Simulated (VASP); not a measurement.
Wanted: the native input for a VASP 6.6.1 run.

```
Task                   : electric field gradients
Functional             : PBEsol
Potentials or basis    : VASP PAW PBE potentials, release 64 (Os)
Cutoff                 : 520 eV
k mesh                 : 15 × 15 × 9
Occupations            : fermi-dirac, width 0.05 eV
Spin                   : no spin polarisation
Dipole correction      : no
Further INCAR settings : ALGO = Normal; EDIFF = 1e-08; NBANDS = 15
```

The structure of Os lies in POSCAR:

```
Os
1.0
    2.7067589757      0.0000000000      0.0000000000
   -1.3533794879      2.3441220350      0.0000000000
    0.0000000000      0.0000000000      4.3197000000
Os
2
Direct
    0.3333333333      0.6666666667      0.2500000000
    0.6666666667      0.3333333333      0.7500000000
```

This cell differs from its parent crystal: equal xx and yy strain of -1 %.

The input as run:

INCAR

```
PREC = Accurate ; ENCUT = 520
EDIFF = 1E-8 ; ISMEAR = -1
SIGMA = 0.05 ; LREAL = F
LASPH = T ; NELM = 120
ALGO = Normal ; ISIF = 2
LWAVE = F ; LCHARG = F
GGA = PS ; LEFG = T
NBANDS = 15 ; GGA_COMPAT = F
```

KPOINTS

```
regular mesh
0
Gamma
  15 15 9
```

Potentials or basis: VASP PAW PBE potentials, release 64 (Os).

Command:

```sh
$ cat potpaw_PBE.64/Os/POTCAR > POTCAR
$ mpirun -np 1 vasp_std > vasp.out
```

It gave:

| Item | Value |
| --- | --- |
| Pressure | 6.5 GPa |
| Band gap on the k mesh | zero (bands 8 and 9 overlap by 4.03 eV) |
| Largest electric field gradient by atom | Os -60.2 V/Å² |

Caveat: the cell differs from its parent crystal (equal xx and yy strain of -1 %); the stress differs along the axes, from 3 to 8 GPa; without QUAD_EFG the Cq values of the log hold for a quadrupole moment of 1 mb, not for the nuclei; the PAW data sets were made with another functional, which shifts forces and pressure a little; spin-orbit coupling is left out, which moves the levels of the heavy elements.

Wall time 32 s on 1 thread of Intel(R) Xeon(R) Processor (Emerald Rapids), with other jobs on the host, peak memory 0.17 GiB.
